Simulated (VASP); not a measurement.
# Sc (Pm-3n) in VASP: single point with PBE

Aim: the single point of Sc with PBE.

Everything below comes from runs of VASP 6.6.1. Logs are shortened: lines on timing, memory, paths and dates and some standing lists are left out, and cuts for length are marked.

### Step 1. The cell of the first run

The structure is cubic, space group Pm-3n (No. 223). The conventional cell has a = 5.895 Å, b = 5.895 Å, c = 5.895 Å, α = 90.00°, β = 90.00°, γ = 90.00°. Sc (site symmetry m-3) has 12 Sc at 3.30 Å within 4.3 Å. Within 3.9 Å of Sc (site symmetry -4m2) lie 14 Sc at 2.95 to 3.61 Å.

### Step 2. Single point, PBE

INCAR reads:

```
PREC = Accurate ; ENCUT = 520
EDIFF = 1E-6 ; ISMEAR = -1
SIGMA = 0.1 ; LREAL = False
LASPH = True ; NELM = 100
ALGO = Normal ; ISIF = 2
LWAVE = False ; LCHARG = True
GGA = PE ; LELF = True
LVHAR = True ; NBANDS = 54
```

KPOINTS reads:

```
regular mesh
0
Gamma
  6 6 6
```

POSCAR reads:

```
Sc
1.0
    5.8948514278      0.0000000000      0.0000000000
    0.0000000000      5.8948514278      0.0000000000
    0.0000000000      0.0000000000      5.8948514278
Sc
8
Direct
    1.0000000000      0.0000000000      0.0000000000
    0.5000000000      0.5000000000      0.5000000000
    0.2500000000      0.0000000000      0.5000000000
    0.7500000000      0.0000000000      0.5000000000
    0.5000000000      0.2500000000      1.0000000000
    0.5000000000      0.7500000000      0.0000000000
    0.0000000000      0.5000000000      0.2500000000
    0.0000000000      0.5000000000      0.7500000000
```

Potentials or basis: VASP PAW PBE potentials, release 64 (Sc_sv).

Command:

```bash
> cat potpaw_PBE.64/Sc_sv/POTCAR > POTCAR
> mpirun -np 1 vasp_std > vasp.out
```

OUTCAR:

```text
PREC = Accurate
   ENCUT = 520
   EDIFF = 1E-6
   ISMEAR = -1
   LREAL = False
   LASPH = True
   NELM = 100
   ISIF = 2
   GGA = PE

 ion  position               nearest neighbor table
   1  0.000  0.000  0.000-   3 3.30   4 3.30   5 3.30   6 3.30   7 3.30   8 3.30   3 3.30   4 3.30
                             7 3.30   8 3.30   5 3.30   6 3.30
   2  0.500  0.500  0.500-   3 3.30   4 3.30   5 3.30   6 3.30   7 3.30   8 3.30   5 3.30   6 3.30
                             3 3.30   4 3.30   7 3.30   8 3.30
   3  0.250  0.000  0.500-   4 2.95   4 2.95   1 3.30   1 3.30   2 3.30   2 3.30
   4  0.750  0.000  0.500-   3 2.95   3 2.95   1 3.30   1 3.30   2 3.30   2 3.30
   5  0.500  0.250  0.000-   6 2.95   6 2.95   1 3.30   2 3.30   2 3.30   1 3.30
   6  0.500  0.750  0.000-   5 2.95   5 2.95   1 3.30   2 3.30   2 3.30   1 3.30
   7  0.000  0.500  0.250-   8 2.95   8 2.95   1 3.30   2 3.30   1 3.30   2 3.30
   8  0.000  0.500  0.750-   7 2.95   7 2.95   1 3.30   2 3.30   1 3.30   2 3.30

  LATTYP: Found a simple cubic cell.
 ALAT       =     5.8948514278

  Lattice vectors:

 A1 = (   5.8948514278,   0.0000000000,   0.0000000000)
 A2 = (   0.0000000000,   5.8948514278,   0.0000000000)
 A3 = (   0.0000000000,   0.0000000000,   5.8948514278)

Analysis of symmetry for initial positions (statically):
=====================================================================
 Subroutine PRICEL returns:
 Original cell was already a primitive cell.

 Routine SETGRP: Setting up the symmetry group for a
 simple cubic supercell.

 Subroutine GETGRP returns: Found 48 space group operations
 (whereof 24 operations were pure point group operations)
 out of a pool of 48 trial point group operations.

The static configuration has the point symmetry T_h .
 The point group associated with its full space group is O_h .

Analysis of symmetry for dynamics (positions and initial velocities):
=====================================================================
 Subroutine PRICEL returns:
 Original cell was already a primitive cell.

 Routine SETGRP: Setting up the symmetry group for a
 simple cubic supercell.

 Subroutine GETGRP returns: Found 48 space group operations
 (whereof 24 operations were pure point group operations)
 out of a pool of 48 trial point group operations.

The dynamic configuration has the point symmetry T_h .
 The point group associated with its full space group is O_h .

 Subroutine INISYM returns: Found 48 space group operations
 (whereof 24 operations are pure point group operations),
 and found     1 'primitive' translations

----------------------------------------------------------------------------------------

                                     Primitive cell

  volume of cell :     204.8418

  direct lattice vectors                    reciprocal lattice vectors
     5.894851428  0.000000000  0.000000000     0.169639560  0.000000000  0.000000000
     0.000000000  5.894851428  0.000000000     0.000000000  0.169639560  0.000000000
     0.000000000  0.000000000  5.894851428     0.000000000  0.000000000  0.169639560

  length of vectors
     5.894851428  5.894851428  5.894851428     0.169639560  0.169639560  0.169639560

  position of ions in fractional coordinates (direct lattice)
     0.000000000  0.000000000  0.000000000
     0.500000000  0.500000000  0.500000000
     0.250000000  0.000000000  0.500000000
     0.750000000  0.000000000  0.500000000
     0.500000000  0.250000000  0.000000000
     0.500000000  0.750000000  0.000000000
     0.000000000  0.500000000  0.250000000
     0.000000000  0.500000000  0.750000000

  ion indices of the primitive-cell ions
   primitive index   ion index
                 1           1
                 2           2
                 3           3
                 4           4
                 5           5
                 6           6
                 7           7
                 8           8

----------------------------------------------------------------------------------------

 KPOINTS: regular mesh

Automatic generation of k-mesh.
 Grid dimensions read from file:
 generate k-points for:    6    6    6

 Generating k-lattice:

  Cartesian coordinates                     Fractional coordinates (reciprocal lattice)
     0.028273260  0.000000000  0.000000000     0.166666667  0.000000000  0.000000000
     0.000000000  0.028273260  0.000000000     0.000000000  0.166666667  0.000000000
     0.000000000  0.000000000  0.028273260     0.000000000  0.000000000  0.166666667

  Length of vectors
     0.028273260  0.028273260  0.028273260

  Shift w.r.t. Gamma in fractional coordinates (k-lattice)
     0.000000000  0.000000000  0.000000000

 Subroutine IBZKPT returns following result:
 ===========================================

 Found     20 irreducible k-points:

 Following reciprocal coordinates:
            Coordinates               Weight
  0.000000  0.000000  0.000000      1.000000
  0.166667  0.000000  0.000000      6.000000
  0.333333  0.000000  0.000000      6.000000
  0.500000  0.000000  0.000000      3.000000
  0.166667  0.166667  0.000000     12.000000
  0.333333  0.166667  0.000000     24.000000
[... 12 lines left out ...]
  0.500000  0.500000  0.333333      6.000000
  0.500000  0.500000  0.500000      1.000000
   k-points           NKPTS =     20   k-points in BZ     NKDIM =     20   number of bands    NBANDS=     54
   number of dos      NEDOS =    301   number of ions     NIONS =      8
   total plane-waves  NPLWV = 110592
   dimension x,y,z NGX =    48 NGY =   48 NGZ =   48
   dimension x,y,z NGXF=    96 NGYF=   96 NGZF=   96
   ions per type =               8
   NGX,Y,Z   is equivalent  to a cutoff of  13.54, 13.54, 13.54 a.u.
   NGXF,Y,Z  is equivalent  to a cutoff of  27.07, 27.07, 27.07 a.u.
 SYSTEM =  unknown system
   PREC   = accura    normal or accurate (medium, high low for compatibility)
   ISTART =      0    job   : 0-new  1-cont  2-samecut
   ICHARG =      2    charge: 1-file 2-atom 10-const
   ISPIN  =      1    spin polarized calculation?
   LNONCOLLINEAR =      F non collinear calculations
   LSORBIT =      F    spin-orbit coupling
   LASPH  =      T    aspherical Exc in radial PAW
   ENCUT  =  520.0 eV  38.22 Ry    6.18 a.u.  10.96 10.96 10.96*2*pi/ulx,y,z
   NELM   =    100;   NELMIN=  2; NELMDL= -5     # of ELM steps
   EDIFF  = 0.1E-05   stopping-criterion for ELM
   LREAL  =      F    real-space projection
   EDIFFG = 0.1E-04   stopping-criterion for IOM
   NSW    =      0    number of steps for IOM
   IBRION =     -1    ionic relax: 0-MD 1-quasi-New 2-CG
   NFREE  =      0    steps in history (QN), initial steepest desc. (CG)
   ISIF   =      2    stress and relaxation
   ISYM   =      2    0-nonsym 1-usesym 2-fastsym
   POTIM  = 0.5000    time-step for ionic-motion
   TEBEG  =    0.0;   TEEND  =   0.0 temperature during run
   PSTRESS=    0.0 pullay stress
   NELECT =      88.0000    total number of electrons
   NUPDOWN=      -1.0000    fix difference up-down
   EMIN   =  10.00;   EMAX   =-10.00  energy-range for DOS
   EFERMI =   0.00;   METHOD = LEGACY
   ISMEAR =    -1;   SIGMA  =   0.10  broadening in eV -4-tet -1-fermi 0-gaus
   EFERMI_NEDOS =   21; number of points for ismear=-14 and -15
   IALGO  =     38    algorithm
   IMIX   =      4    mixing-type and parameters
     AMIX     =   0.40;   BMIX     =  1.00
     AMIX_MAG =   1.60;   BMIX_MAG =  1.00
  volume/ion in A,a.u.               =      25.61       172.79
  Fermi-wavevector in a.u.,A,eV,Ry     =   1.235273  2.334327 20.761113  1.525899
  Thomas-Fermi vector in A             =   2.369929
   LORBIT       =      0    0 simple, 1 ext, 2 COOP (PROOUT), +10 PAW based schemes
   GGA     = PE    functional components
   LHFCALC =     F    Hartree Fock is set to
   AEXX    =    0.0000 exact exchange contribution
   IVDW    =     0    specifies the selected vdW correction
   LEPSILON=     F    determine dielectric tensor
   LRPA    =     F    only Hartree local field effects (RPA)
 non-spin polarized calculation
  energy-cutoff  :      520.00
  volume of cell :      204.84
 maximum number of plane-waves:      5554
 NGX is ok and might be reduce to    48

 number of electron      87.9999971 magnetization

 Free energy of the ion-electron system (eV)
  ---------------------------------------------------
  ext. energy  EPLUGINS =         0.00000000
  ---------------------------------------------------
  free energy    TOTEN  =       -48.49326599 eV

  energy without entropy =      -47.68710295  energy(sigma->0) =      -48.09018447

 E-fermi :   3.5636     XC(G=0):  -9.7182

 val. band max:        3.5578589580   @ k =   0.1667   0.0000   0.0000
 cond. band min:       3.5660818663   @ k =   0.1667   0.1667   0.0000
 fundamental gap:      0.0082229083
 Fermi energy:         3.5635640293

 k-point     1 :       0.0000    0.0000    0.0000
  band No.  band energies     occupation
      1     -46.0540      2.00000
      2     -46.0313      2.00000
      3     -46.0313      2.00000
      4     -45.9718      2.00000
      5     -45.9718      2.00000
      6     -45.9718      2.00000
[... 46 lines left out ...]
     53       4.7537      0.00001
     54       4.7537      0.00001

 k-point     2 :       0.1667    0.0000    0.0000
  band No.  band energies     occupation
      1     -46.0514      2.00000
      2     -46.0321      2.00000
      3     -46.0283      2.00000
      4     -45.9765      2.00000
      5     -45.9718      2.00000
      6     -45.9718      2.00000
[... 46 lines left out ...]
     53       4.7618      0.00001
     54       4.8296      0.00001

 k-point     3 :       0.3333    0.0000    0.0000
  band No.  band energies     occupation
      1     -46.0453      2.00000
      2     -46.0347      2.00000
      3     -46.0191      2.00000
      4     -45.9888      2.00000
      5     -45.9718      2.00000
      6     -45.9718      2.00000
[... 46 lines left out ...]
     53       4.7816      0.00001
     54       4.9040      0.00000
[... 856 lines left out ...]
 k-point    19 :       0.5000    0.5000    0.3333
  band No.  band energies     occupation
      1     -46.0205      2.00000
      2     -46.0071      2.00000
      3     -46.0048      2.00000
      4     -46.0048      2.00000
      5     -46.0017      2.00000
      6     -45.9881      2.00000
[... 46 lines left out ...]
     53       4.3967      0.00048
     54       4.4154      0.00040

 k-point    20 :       0.5000    0.5000    0.5000
  band No.  band energies     occupation
      1     -46.0044      2.00000
      2     -46.0044      2.00000
      3     -46.0044      2.00000
      4     -46.0044      2.00000
      5     -46.0044      2.00000
      6     -46.0044      2.00000
[... 46 lines left out ...]
     53       4.2422      0.00226
     54       4.2422      0.00226

------------------------ aborting loop because EDIFF is reached ----------------------------------------

  FORCE on cell =-STRESS in cart. coord.  units (eV):
  Direction    XX          YY          ZZ          XY          YZ          ZX
  --------------------------------------------------------------------------------------
  -------------------------------------------------------------------------------------
  Total        0.0033111      0.0033111      0.0033111      0.0000000     -0.0000000      0.0000000
  in kB        0.0258979      0.0258979      0.0258979      0.0000000     -0.0000000      0.0000000
  external PRESSURE =       0.0258979 kB  Pullay stress =       0.0000000 kB

 VOLUME and BASIS-vectors are now :
 -----------------------------------------------------------------------------
  energy-cutoff  :      520.00
  volume of cell :      204.84
      direct lattice vectors                 reciprocal lattice vectors
     5.894851428  0.000000000  0.000000000     0.169639560  0.000000000  0.000000000
     0.000000000  5.894851428  0.000000000     0.000000000  0.169639560  0.000000000
     0.000000000  0.000000000  5.894851428     0.000000000  0.000000000  0.169639560

 POSITION                                       TOTAL-FORCE (eV/Angst)
 -----------------------------------------------------------------------------------
      0.00000      0.00000      0.00000         0.000000      0.000000      0.000000
      2.94743      2.94743      2.94743         0.000000      0.000000      0.000000
      1.47371      0.00000      2.94743         0.000000     -0.000000     -0.000000
      4.42114      0.00000      2.94743        -0.000000     -0.000000      0.000000
      2.94743      1.47371      0.00000        -0.000000      0.000000      0.000000
      2.94743      4.42114      0.00000        -0.000000     -0.000000     -0.000000
      0.00000      2.94743      1.47371         0.000000      0.000000      0.000000
      0.00000      2.94743      4.42114         0.000000      0.000000      0.000000
 -----------------------------------------------------------------------------------
    total drift:                                0.000000     -0.000000      0.000000

  FREE ENERGIE OF THE ION-ELECTRON SYSTEM (eV)
  ---------------------------------------------------
  free  energy   TOTEN  =       -48.4932659926 eV

  energy  without entropy=      -47.6871029457  energy(sigma->0) =      -48.09018447
```

It took 5 min on 1 thread of Intel Xeon Platinum 8259CL at 2.50GHz (Skylake/Cascade Lake), shared host; peak memory 0.4 GiB.

Results:

```
Free energy            : -48.4933 eV
Pressure               : 0.0 GPa
Band gap on the k mesh : zero (bands 44 and 45 overlap by 0.36 eV)
```
